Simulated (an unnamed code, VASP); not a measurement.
**One calculation of Cu3Pd, two programs**

File INCAR:

```
SYSTEM = Cu3Pd
PREC     = Accurate       ! precision mode
ENCUT    = 520            ! plane-wave cutoff, eV
EDIFF    = 1E-8           ! SCF threshold, eV
ISMEAR   = -1             ! smearing method
SIGMA    = 0.05           ! smearing width, eV
LREAL    = .FALSE.        ! projectors in reciprocal space
LASPH    = .TRUE.         ! aspherical terms in the spheres
NELM     = 60             ! most SCF steps
ALGO     = Normal         ! electronic algorithm
ISIF     = 2              ! what is computed and relaxed
LWAVE    = .FALSE.        ! write WAVECAR
LCHARG   = .FALSE.        ! write CHGCAR
GGA      = PS             ! functional
LEFG     = .TRUE.       
NBANDS   = 30             ! bands
```

File KPOINTS:

```
regular mesh
0
G
  11 11 11
  0 0 0
```

File POSCAR:

```
Cu3Pd
1.0
    3.6470344155      0.0000000000      0.0000000000
    0.0000000000      3.6470344155      0.0000000000
    0.0000000000      0.0000000000      3.6095479920
Cu Pd
3 1
Direct
    0.0000000000      0.5000000000      0.5000000000
    0.5000000000      0.0000000000      0.5000000000
    0.5000000000      0.5000000000      0.0000000000
    0.0000000000      0.0000000000      0.0000000000
```

Input for the unnamed code:

```yaml
crystal:
  lattice:
    - [3.6470344155, 0.0, 0.0]
    - [0.0, 3.6470344155, 0.0]
    - [0.0, 0.0, 3.609547992]
  atoms:
    - { symbol: Cu, position: [0.0, 0.5, 0.5] }
    - { symbol: Cu, position: [0.5, 0.0, 0.5] }
    - { symbol: Cu, position: [0.5, 0.5, 0.0] }
    - { symbol: Pd, position: [0.0, 0.0, 0.0] }
kpoints:
  mp_grid: { grid: [11, 11, 11] }
scf:
  occupations: { method: fermi_dirac, width: 0.05 }
hamiltonian:
  xc: pbesol
  pseudopotentials: { kind: all_electron, datasets: crystal }
output:
  forces: true
  stress: true
  eigenvalues: true
  efg: { contact_densities: true }
```

Alike in both runs: task electric field gradients; functional PBEsol; k mesh 11 × 11 × 11; occupations fermi-dirac, width 0.05 eV; no spin polarisation.

```csv
,VASP,unnamed code
version,VASP 6.6.1,unnamed code
potentials or method,"VASP PAW PBE potentials, release 64 (Cu, Pd), cutoff 520 eV","all-electron PAW with datasets made for the crystal, scalar-relativistic"
```

|  | VASP | unnamed code | unnamed code less VASP |
| --- | --- | --- | --- |
| pressure (GPa) | 3.5 | 3.1 | -0.44 |
| traceless stress, the component that is largest in VASP (GPa) | 0.45 | 0.46 | +0.009 |
| size of Vzz on the site where it differs most (V/Å²) | 29.0 | 27.5 | -1.49 |

VASP's potentials were made for PBE, not for PBEsol. The unnamed code ran all-electron here, and VASP with PAW potentials.

Run times:

- unnamed code: 32 s of wall time on 1 thread of an Intel Xeon 6975P-C (Granite Rapids), started by `dft run input.yaml --threads 1 --pin off --max-ram 4096MiB --backend cpu --events-out ev --progress --plain --runs-dir out`.

Each time is that of a single run on a shared host, so it is rough. A run may also have computed things that aren't shown. The unnamed code was a development build. These times show the scale of the cost.
